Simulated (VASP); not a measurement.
A run of VASP 6.6.1 is set up as follows.

File INCAR:

```
ALGO = Normal ; EDIFF = 1E-6
ENCUT = 520 ; GGA = PE
ISIF = 2 ; ISMEAR = -1
LASPH = T ; LCHARG = F
LREAL = F ; LWAVE = F
NBANDS = 46 ; NELM = 80
PREC = Accurate ; SIGMA = 0.02
```

The input KPOINTS:

```
k-points
0
Gamma
  4 4 4
```

POSCAR

```
Hg4S3O
1.0
    5.7543625744      0.0000000000      0.0000000000
    0.0000000000      5.7543625744      0.0000000000
    0.0000000000      0.0000000000      5.7543625744
O Hg S
1 4 3
Direct
    0.0000000000      0.0000000000      0.0000000000
    0.7674278143      0.7674278143      0.7674278143
    0.2325721857      0.2325721857      0.7674278143
    0.2325721857      0.7674278143      0.2325721857
    0.7674278143      0.2325721857      0.2325721857
    0.5000000000      0.5000000000      0.0000000000
    0.5000000000      0.0000000000      0.5000000000
    0.0000000000      0.5000000000      0.5000000000
```

Potentials or basis: VASP PAW PBE potentials, release 64 (O, Hg, S).

The run is started by

```console
$ cat potpaw_PBE.64/O/POTCAR potpaw_PBE.64/Hg/POTCAR potpaw_PBE.64/S/POTCAR > POTCAR
$ mpirun -np 1 vasp_std > vasp.out
```

Task: Estimate the band gap on the k mesh.

Result: Zero (filled and empty bands touch).

Task: Estimate the largest force.

Result: 0.015 eV/Å.

Forces in eV/Å, atoms in the order of the input:
```
O    0.000  0.000  0.000
Hg  -0.008 -0.008 -0.008
Hg   0.008  0.008 -0.008
Hg   0.008 -0.008  0.008
Hg  -0.008  0.008  0.008
S    0.000  0.000  0.000
S    0.000  0.000  0.000
S    0.000  0.000  0.000
```

Caveat: semilocal functionals underestimate gaps, and a narrow one can read as zero; spin-orbit coupling is left out, which moves the levels of the heavy elements.

Cost: the PBE single point behind this (8 atoms in its input) needed 48 s on one MPI rank of AMD EPYC 9R45 (Zen 5). The host was shared with other jobs, which can slow a run.
